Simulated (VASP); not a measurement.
A run of VASP 6.6.1 is set up as follows.

Contents of INCAR:

```
SYSTEM = Cu5Mo
PREC = Accurate ; ENCUT = 600
EDIFF = 1E-7 ; ISMEAR = 0
SIGMA = 0.1 ; LREAL = .FALSE.
LASPH = .TRUE. ; NELM = 120
ALGO = Normal ; ISIF = 4
LWAVE = .FALSE. ; LCHARG = .FALSE.
GGA = PE ; IBRION = 2
NSW = 50 ; EDIFFG = -0.01
GGA_COMPAT = .FALSE. ; NELMIN = 4
KPAR = 4
```

KPOINTS

```
regular mesh
0
G
  12 12 2
  0 0 0
```

The input POSCAR:

```
Cu5Mo
1.0
    2.6558999371      0.0000000000      0.0000000000
    0.0000000000      2.6558999371      0.0000000000
    0.0000000000      0.0000000000     22.7935765627
Cu Mo
10 2
Direct
    0.5000000000      0.0000000000      0.6986397801
    0.0000000000      0.5000000000      0.6192631198
    0.5000000000      0.0000000000      0.5397455762
    0.5000000000      0.0000000000      0.8583153093
    0.0000000000      0.5000000000      0.7780870925
    0.0000000000      0.5000000000      0.1416846907
    0.5000000000      0.0000000000      0.2219129075
    0.0000000000      0.5000000000      0.3013602199
    0.5000000000      0.0000000000      0.3807368802
    0.0000000000      0.5000000000      0.4602544238
    0.0000000000      0.5000000000      0.9481538310
    0.5000000000      0.0000000000      0.0518461690
```

Potentials or basis: VASP PAW PBE potentials, release 64 (Cu, Mo_sv).

Launch:

```sh
$ cat potpaw_PBE.64/Cu/POTCAR potpaw_PBE.64/Mo_sv/POTCAR > POTCAR
$ mpirun -np 4 vasp_std > vasp.out
```

**Question.** What does it give for the band gap on the k mesh?

**Answer.** Zero (bands 69 and 70 overlap by 3.89 eV).

Final structure:
```yaml
crystal:
  lattice:
    - [2.64797, 0.00000, 0.00000]
    - [0.00000, 2.64797, 0.00000]
    - [0.00000, 0.00000, 22.93031]
  atoms:
    - { symbol: Cu, position: [0.50000, 0.00000, 0.69937] }
    - { symbol: Cu, position: [0.00000, 0.50000, 0.61975] }
    - { symbol: Cu, position: [0.50000, 0.00000, 0.53992] }
    - { symbol: Cu, position: [0.50000, 0.00000, 0.85950] }
    - { symbol: Cu, position: [0.00000, 0.50000, 0.77907] }
    - { symbol: Cu, position: [0.00000, 0.50000, 0.14050] }
    - { symbol: Cu, position: [0.50000, 0.00000, 0.22093] }
    - { symbol: Cu, position: [0.00000, 0.50000, 0.30063] }
    - { symbol: Cu, position: [0.50000, 0.00000, 0.38025] }
    - { symbol: Cu, position: [0.00000, 0.50000, 0.46008] }
    - { symbol: Mo, position: [0.00000, 0.50000, 0.94872] }
    - { symbol: Mo, position: [0.50000, 0.00000, 0.05128] }
```

Time and hardware: the PBE cell relaxation behind this (12 atoms in its input) needed 65 min of wall time on 4 MPI ranks of Intel Xeon Platinum 8259CL (Skylake/Cascade Lake). The host was shared, so the time is rough.
